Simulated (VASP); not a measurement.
Wanted: the native input for a VASP 6.6.1 run.

```
Task                   : single point
Functional             : PBE
Potentials or basis    : VASP PAW PBE potentials, release 64 (Pd, S)
Cutoff                 : 500 eV
k mesh                 : 6 × 6 × 6
Occupations            : gaussian, width 0.1 eV
Spin                   : no spin polarisation
Dipole correction      : no
Further INCAR settings : ALGO = Normal; EDIFF = 1e-06; NBANDS = 20
```

The structure of Pd2S lies in POSCAR:

```
Pd2S
1.0
    4.2225027123      0.0000000000      0.0000000000
   -2.1112513562      3.6567946164      0.0000000000
    0.0000000000      0.0000000000      2.9699572437
Pd S
2 1
Direct
    0.3333333333      0.6666666667      0.5000000000
    0.6666666667      0.3333333333      0.5000000000
    0.0000000000      0.0000000000      0.0000000000
```

The input as run:

INCAR

```
  PREC = Accurate
  ENCUT = 500
  EDIFF = 1E-6
  ISMEAR = 0
  SIGMA = 0.1
  LREAL = False
  LASPH = True
  NELM = 120
  ALGO = Normal
  ISIF = 2
  LWAVE = False
  LCHARG = True
  GGA = PE
  LELF = True
  LVHAR = True
  NBANDS = 20
  GGA_COMPAT = False
```

KPOINTS

```
Automatic mesh
0
Gamma
  6 6 6
```

Potentials or basis: VASP PAW PBE potentials, release 64 (Pd, S).

Command:

```bash
$ cat potpaw_PBE.64/Pd/POTCAR potpaw_PBE.64/S/POTCAR > POTCAR
$ mpirun -np 1 vasp_std > vasp.out
```

Results of the run:

```
Pressure               : 11.6 GPa
Band gap on the k mesh : zero (bands 13 and 14 overlap by 1.35 eV)
```

Caveat: the stress differs along the axes, from 0 to 17 GPa.

It took 14 s on 1 thread of Intel Xeon 8481C, on a shared host, peak memory 0.17 GiB.
